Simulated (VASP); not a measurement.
# WC (P-6m2) in VASP: single point with LDA

Aim: the single point of WC with LDA.

Program: VASP 6.6.1. These are calculated values, not measurements. Logs are shortened: lines on timing, memory, paths and dates and some standing lists are left out, and cuts for length are marked.

## 1. The cell of the first run

Symmetry: P-6m2, No. 187, hexagonal system. Conventional cell: a = 2.884 Å, b = 2.884 Å, c = 2.813 Å, α = 90.00°, β = 90.00°, γ = 120.00°. Within 2.9 Å of W (site symmetry -6m2) lie 6 C at 2.18 Å and 8 W at 2.81 to 2.88 Å. Within 2.9 Å of C (site symmetry -6m2) lie 6 W at 2.18 Å and 8 C at 2.81 to 2.88 Å.

## 2. Single point, LDA

Contents of INCAR:

```
ALGO = Normal
EDIFF = 1E-6
ENCUT = 600
GGA_COMPAT = F
ISIF = 2
ISMEAR = 0
LASPH = T
LCHARG = F
LREAL = F
LWAVE = F
NBANDS = 16
NELM = 120
PREC = Accurate
SIGMA = 0.1
```

Contents of KPOINTS:

```
k-points
0
Gamma
  18 18 14
```

Contents of POSCAR:

```
WC
1.0
    2.8839006088      0.0000000000      0.0000000000
   -1.4419503044      2.4975311892      0.0000000000
    0.0000000000      0.0000000000      2.8128817721
W C
1 1
Direct
    0.0000000000      0.0000000000      0.0000000000
    0.3333333333      0.6666666667      0.5000000000
```

Potentials or basis: VASP PAW LDA potentials, release 64 (W_sv, C).

Command:

```console
cat potpaw_LDA.64/W_sv/POTCAR potpaw_LDA.64/C/POTCAR > POTCAR
mpirun -np 1 vasp_std > vasp.out
```

OUTCAR:

```text
EDIFF = 1E-6
   ENCUT = 600
   ISIF = 2
   ISMEAR = 0
   LASPH = T
   LREAL = F
   NELM = 120
   PREC = Accurate

 ion  position               nearest neighbor table
   1  0.000  0.000  0.000-   2 2.18   2 2.18   2 2.18   2 2.18   2 2.18   2 2.18
   2  0.333  0.667  0.500-   1 2.18   1 2.18   1 2.18   1 2.18   1 2.18   1 2.18

  LATTYP: Found a hexagonal cell.
 ALAT       =     2.8839006088
 C/A-ratio  =     0.9753740346

  Lattice vectors:

 A1 = (   2.8839006088,   0.0000000000,   0.0000000000)
 A2 = (  -1.4419503044,   2.4975311892,   0.0000000000)
 A3 = (   0.0000000000,   0.0000000000,   2.8128817721)

Analysis of symmetry for initial positions (statically):
=====================================================================
 Subroutine PRICEL returns:
 Original cell was already a primitive cell.

 Routine SETGRP: Setting up the symmetry group for a
 hexagonal supercell.

 Subroutine GETGRP returns: Found 12 space group operations
 (whereof 12 operations were pure point group operations)
 out of a pool of 24 trial point group operations.

The static configuration has the point symmetry D_3h.

Analysis of symmetry for dynamics (positions and initial velocities):
=====================================================================
 Subroutine PRICEL returns:
 Original cell was already a primitive cell.

 Routine SETGRP: Setting up the symmetry group for a
 hexagonal supercell.

 Subroutine GETGRP returns: Found 12 space group operations
 (whereof 12 operations were pure point group operations)
 out of a pool of 24 trial point group operations.

The dynamic configuration has the point symmetry D_3h.

 Subroutine INISYM returns: Found 12 space group operations
 (whereof 12 operations are pure point group operations),
 and found     1 'primitive' translations

----------------------------------------------------------------------------------------

                                     Primitive cell

  volume of cell :      20.2602

  direct lattice vectors                    reciprocal lattice vectors
     2.883900609  0.000000000  0.000000000     0.346752588  0.200197700  0.000000000
    -1.441950304  2.497531189  0.000000000     0.000000000  0.400395400  0.000000000
     0.000000000  0.000000000  2.812881772     0.000000000  0.000000000  0.355507299

  length of vectors
     2.883900609  2.883900609  2.812881772     0.400395400  0.400395400  0.355507299

  position of ions in fractional coordinates (direct lattice)
     0.000000000  0.000000000  0.000000000
     0.333333333  0.666666667  0.500000000

  ion indices of the primitive-cell ions
   primitive index   ion index
                 1           1
                 2           2

----------------------------------------------------------------------------------------

 KPOINTS: k-points

Automatic generation of k-mesh.
 Grid dimensions read from file:
 generate k-points for:   18   18   14

 Generating k-lattice:

  Cartesian coordinates                     Fractional coordinates (reciprocal lattice)
     0.019264033  0.011122094  0.000000000     0.055555556  0.000000000  0.000000000
     0.000000000  0.022244189  0.000000000     0.000000000  0.055555556  0.000000000
     0.000000000  0.000000000  0.025393378     0.000000000  0.000000000  0.071428571

  Length of vectors
     0.022244189  0.022244189  0.025393378

  Shift w.r.t. Gamma in fractional coordinates (k-lattice)
     0.000000000  0.000000000  0.000000000

 Subroutine IBZKPT returns following result:
 ===========================================

 Found    296 irreducible k-points:

 Following reciprocal coordinates:
            Coordinates               Weight
  0.000000  0.000000  0.000000      1.000000
  0.055556  0.000000  0.000000      6.000000
  0.111111  0.000000  0.000000      6.000000
  0.166667  0.000000  0.000000      6.000000
  0.222222  0.000000  0.000000      6.000000
  0.277778  0.000000  0.000000      6.000000
[... 16 lines left out ...]
  0.333333  0.111111  0.000000     12.000000
  0.388889  0.111111  0.000000     12.000000
 [... further k-points ...]
   k-points           NKPTS =    296   k-points in BZ     NKDIM =    296   number of bands    NBANDS=     16
   number of dos      NEDOS =    301   number of ions     NIONS =      2
   total plane-waves  NPLWV =  13824
   dimension x,y,z NGX =    24 NGY =   24 NGZ =   24
   dimension x,y,z NGXF=    48 NGYF=   48 NGZF=   48
   ions per type =               1   1
   NGX,Y,Z   is equivalent  to a cutoff of  13.84, 13.84, 14.18 a.u.
   NGXF,Y,Z  is equivalent  to a cutoff of  27.67, 27.67, 28.37 a.u.
 SYSTEM =  unknown system
   PREC   = accura    normal or accurate (medium, high low for compatibility)
   ISTART =      0    job   : 0-new  1-cont  2-samecut
   ICHARG =      2    charge: 1-file 2-atom 10-const
   ISPIN  =      1    spin polarized calculation?
   LNONCOLLINEAR =      F non collinear calculations
   LSORBIT =      F    spin-orbit coupling
   LASPH  =      T    aspherical Exc in radial PAW
   ENCUT  =  600.0 eV  44.10 Ry    6.64 a.u.   5.76  5.76  5.62*2*pi/ulx,y,z
   NELM   =    120;   NELMIN=  2; NELMDL= -5     # of ELM steps
   EDIFF  = 0.1E-05   stopping-criterion for ELM
   LREAL  =      F    real-space projection
   EDIFFG = 0.1E-04   stopping-criterion for IOM
   NSW    =      0    number of steps for IOM
   IBRION =     -1    ionic relax: 0-MD 1-quasi-New 2-CG
   NFREE  =      0    steps in history (QN), initial steepest desc. (CG)
   ISIF   =      2    stress and relaxation
   ISYM   =      2    0-nonsym 1-usesym 2-fastsym
   POTIM  = 0.5000    time-step for ionic-motion
   TEBEG  =    0.0;   TEEND  =   0.0 temperature during run
   PSTRESS=    0.0 pullay stress
   NELECT =      18.0000    total number of electrons
   NUPDOWN=      -1.0000    fix difference up-down
   EMIN   =  10.00;   EMAX   =-10.00  energy-range for DOS
   EFERMI =   0.00;   METHOD = LEGACY
   ISMEAR =     0;   SIGMA  =   0.10  broadening in eV -4-tet -1-fermi 0-gaus
   EFERMI_NEDOS =   21; number of points for ismear=-14 and -15
   IALGO  =     38    algorithm
   IMIX   =      4    mixing-type and parameters
     AMIX     =   0.40;   BMIX     =  1.00
     AMIX_MAG =   1.60;   BMIX_MAG =  1.00
  volume/ion in A,a.u.               =      10.13        68.36
  Fermi-wavevector in a.u.,A,eV,Ry     =   1.573807  2.974064 33.699836  2.476868
  Thomas-Fermi vector in A             =   2.675036
   LORBIT       =      0    0 simple, 1 ext, 2 COOP (PROOUT), +10 PAW based schemes
   GGA     = CA    functional components
   LHFCALC =     F    Hartree Fock is set to
   AEXX    =    0.0000 exact exchange contribution
   IVDW    =     0    specifies the selected vdW correction
   LEPSILON=     F    determine dielectric tensor
   LRPA    =     F    only Hartree local field effects (RPA)
 non-spin polarized calculation
 Gauss-broadening in eV      SIGMA  =   0.10
  energy-cutoff  :      600.00
  volume of cell :       20.26
 maximum number of plane-waves:       692
 NGX is ok and might be reduce to    24

 number of electron      18.0000000 magnetization

 Free energy of the ion-electron system (eV)
  ---------------------------------------------------
  ext. energy  EPLUGINS =         0.00000000
  ---------------------------------------------------
  free energy    TOTEN  =       -24.70147383 eV

  energy without entropy =      -24.70026122  energy(sigma->0) =      -24.70086753

 E-fermi :  11.3517     XC(G=0): -14.1100

 val. band max:       11.3466545895   @ k =   0.3333   0.2222   0.0000
 cond. band min:      11.3601768797   @ k =   0.4444   0.0000   0.4286
 fundamental gap:      0.0135222902
 Fermi energy:        11.3516553233

 k-point     1 :       0.0000    0.0000    0.0000
  band No.  band energies     occupation
      1     -62.1547      2.00000
      2     -26.3957      2.00000
      3     -26.2851      2.00000
      4     -26.2851      2.00000
      5      -3.1237      2.00000
      6       6.8756      2.00000
[... 8 lines left out ...]
     15      25.9852      0.00000
     16      28.3259      0.00000

 k-point     2 :       0.0556    0.0000    0.0000
  band No.  band energies     occupation
      1     -62.1527      2.00000
      2     -26.3919      2.00000
      3     -26.3140      2.00000
      4     -26.2916      2.00000
      5      -3.0387      2.00000
      6       6.9076      2.00000
[... 8 lines left out ...]
     15      25.7703      0.00000
     16      28.5014      0.00000

 k-point     3 :       0.1111    0.0000    0.0000
  band No.  band energies     occupation
      1     -62.1468      2.00000
      2     -26.3966      2.00000
      3     -26.3812      2.00000
      4     -26.3103      2.00000
      5      -2.7907      2.00000
      6       6.8877      2.00000
[... 8 lines left out ...]
     15      25.4171      0.00000
     16      29.0074      0.00000

 k-point     4 :       0.1667    0.0000    0.0000
  band No.  band energies     occupation
      1     -62.1379      2.00000
      2     -26.5212      2.00000
      3     -26.3648      2.00000
      4     -26.3387      2.00000
      5      -2.3999      2.00000
      6       6.5296      2.00000
[... 8 lines left out ...]
     15      25.2202      0.00000
     16      29.7879      0.00000

 k-point     5 :       0.2222    0.0000    0.0000
  band No.  band energies     occupation
      1     -62.1269      2.00000
      2     -26.6711      2.00000
      3     -26.3734      2.00000
      4     -26.3445      2.00000
      5      -1.8981      2.00000
      6       5.9897      2.00000
[... 8 lines left out ...]
     15      25.3434      0.00000
     16      29.9064      0.00000

 k-point     6 :       0.2778    0.0000    0.0000
  band No.  band energies     occupation
      1     -62.1152      2.00000
      2     -26.8272      2.00000
      3     -26.4101      2.00000
      4     -26.3228      2.00000
      5      -1.3276      2.00000
      6       5.4484      2.00000
[... 8 lines left out ...]
     15      25.8913      0.00000
     16      29.5641      0.00000

 k-point     7 :       0.3333    0.0000    0.0000
  band No.  band energies     occupation
      1     -62.1042      2.00000
      2     -26.9708      2.00000
      3     -26.4442      2.00000
      4     -26.3024      2.00000
      5      -0.7424      2.00000
      6       4.9738      2.00000
[... 8 lines left out ...]
     15      26.5398      0.00000
     16      28.3595      0.00000

 k-point     8 :       0.3889    0.0000    0.0000
  band No.  band energies     occupation
      1     -62.0952      2.00000
      2     -27.0859      2.00000
      3     -26.4719      2.00000
      4     -26.2857      2.00000
      5      -0.2128      2.00000
      6       4.6005      2.00000
[... 8 lines left out ...]
     15      25.8726      0.00000
     16      28.5944      0.00000

 k-point     9 :       0.4444    0.0000    0.0000
  band No.  band energies     occupation
      1     -62.0894      2.00000
      2     -27.1600      2.00000
      3     -26.4900      2.00000
      4     -26.2747      2.00000
      5       0.1707      2.00000
      6       4.3562      2.00000
[... 8 lines left out ...]
     15      24.8577      0.00000
     16      29.3847      0.00000
[... 172 lines left out ...]
 k-point    19 :       0.1111    0.1111    0.0000
  band No.  band energies     occupation
      1     -62.1330      2.00000
      2     -26.5794      2.00000
      3     -26.3646      2.00000
      4     -26.3556      2.00000
      5      -2.1748      2.00000
      6       6.3143      2.00000
[... 8 lines left out ...]
     15      25.2430      0.00000
     16      29.8895      0.00000

 k-point    20 :       0.1667    0.1111    0.0000
  band No.  band energies     occupation
      1     -62.1227      2.00000
      2     -26.7086      2.00000
      3     -26.4081      2.00000
      4     -26.3365      2.00000
      5      -1.6866      2.00000
      6       5.8383      2.00000
[... 8 lines left out ...]
     15      25.4636      0.00000
     16      29.7752      0.00000

 k-point    21 :       0.2222    0.1111    0.0000
  band No.  band energies     occupation
      1     -62.1117      2.00000
      2     -26.8430      2.00000
      3     -26.4548      2.00000
      4     -26.3162      2.00000
      5      -1.1274      2.00000
      6       5.3660      2.00000
[... 8 lines left out ...]
     15      26.0293      0.00000
     16      29.3089      0.00000

 k-point    22 :       0.2778    0.1111    0.0000
  band No.  band energies     occupation
      1     -62.1013      2.00000
      2     -26.9668      2.00000
      3     -26.4986      2.00000
      4     -26.2970      2.00000
      5      -0.5495      2.00000
      6       4.9506      2.00000
[... 8 lines left out ...]
     15      26.7279      0.00000
     16      28.2270      0.00000

 k-point    23 :       0.3333    0.1111    0.0000
  band No.  band energies     occupation
      1     -62.0929      2.00000
      2     -27.0662      2.00000
      3     -26.5342      2.00000
      4     -26.2812      2.00000
      5      -0.0233      2.00000
      6       4.6245      2.00000
[... 8 lines left out ...]
     15      26.3059      0.00000
     16      28.4151      0.00000

 k-point    24 :       0.3889    0.1111    0.0000
  band No.  band energies     occupation
      1     -62.0873      2.00000
      2     -27.1303      2.00000
      3     -26.5573      2.00000
      4     -26.2710      2.00000
      5       0.3594      2.00000
      6       4.4121      2.00000
[... 8 lines left out ...]
     15      25.4450      0.00000
     16      29.1277      0.00000

 [... further k-points ...]

------------------------ aborting loop because EDIFF is reached ----------------------------------------

  FORCE on cell =-STRESS in cart. coord.  units (eV):
  Direction    XX          YY          ZZ          XY          YZ          ZX
  --------------------------------------------------------------------------------------
  -------------------------------------------------------------------------------------
  Total        0.2914549      0.2914549      0.3497334      0.0000000     -0.0000000     -0.0000000
  in kB       23.0483179     23.0483179     27.6569961      0.0000000     -0.0000000     -0.0000000
  external PRESSURE =      24.5845440 kB  Pullay stress =       0.0000000 kB

 VOLUME and BASIS-vectors are now :
 -----------------------------------------------------------------------------
  energy-cutoff  :      600.00
  volume of cell :       20.26
      direct lattice vectors                 reciprocal lattice vectors
     2.883900609  0.000000000  0.000000000     0.346752588  0.200197700  0.000000000
    -1.441950304  2.497531189  0.000000000     0.000000000  0.400395400  0.000000000
     0.000000000  0.000000000  2.812881772     0.000000000  0.000000000  0.355507299

 POSITION                                       TOTAL-FORCE (eV/Angst)
 -----------------------------------------------------------------------------------
      0.00000      0.00000      0.00000         0.000000     -0.000000      0.000000
     -0.00000      1.66502      1.40644        -0.000000      0.000000      0.000000
 -----------------------------------------------------------------------------------
    total drift:                               -0.000000      0.000000     -0.000000

  FREE ENERGIE OF THE ION-ELECTRON SYSTEM (eV)
  ---------------------------------------------------
  free  energy   TOTEN  =       -24.7014738322 eV

  energy  without entropy=      -24.7002612194  energy(sigma->0) =      -24.70086753
```

It took 57 s on 1 thread of Intel Xeon 8481C, shared host; peak memory 0.22 GiB.

What came out:

* Free energy: -24.7015 eV
* Pressure: 2.5 GPa
* Band gap on the k mesh: zero (bands 9 and 10 overlap by 1.26 eV)

Caveat: spin-orbit coupling is left out, which moves the levels of the heavy elements.
